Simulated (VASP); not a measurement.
A run of VASP 6.6.1:

Contents of INCAR:

```
SYSTEM = Rb3Sn
ALGO = Normal
EDIFF = 1E-7
ENCUT = 520
GGA = PE
ISIF = 2
ISMEAR = 0
LASPH = .TRUE.
LCHARG = .FALSE.
LREAL = .FALSE.
LWAVE = .FALSE.
NBANDS = 28
NELM = 80
PREC = Accurate
SIGMA = 0.1
```

Contents of KPOINTS:

```
k-points
0
G
  5 5 5
  0 0 0
```

The input POSCAR:

```
Rb3Sn
1.0
    0.0000000000      4.6585840000      4.6585840000
    4.6585840000      0.0000000000      4.6585840000
    4.6585840000      4.6585840000      0.0000000000
Rb Sn
3 1
Direct
    0.2521465750      0.2478534250      0.2521465750
    0.7500000000      0.7500000000      0.7500000000
    0.5000000000      0.5000000000      0.5000000000
    0.0000000000      0.0000000000      0.0000000000
```

Potentials or basis: VASP PAW PBE potentials, release 64 (Rb_sv, Sn_d).

Launch:

```console
$ cat potpaw_PBE.64/Rb_sv/POTCAR potpaw_PBE.64/Sn_d/POTCAR > POTCAR
$ mpirun -np 1 vasp_std > vasp.out
```

Hardware: 1 thread of Intel(R) Xeon(R) Platinum 8488C (Sapphire Rapids) (shared host).

**Question.** Estimate the wall time of this run.

**Answer.** Run time: 2.1 min on 1 thread of Intel(R) Xeon(R) Platinum 8488C (Sapphire Rapids) (shared host), peak memory 0.42 GiB. Counts: scf iterations 14, k points 27.
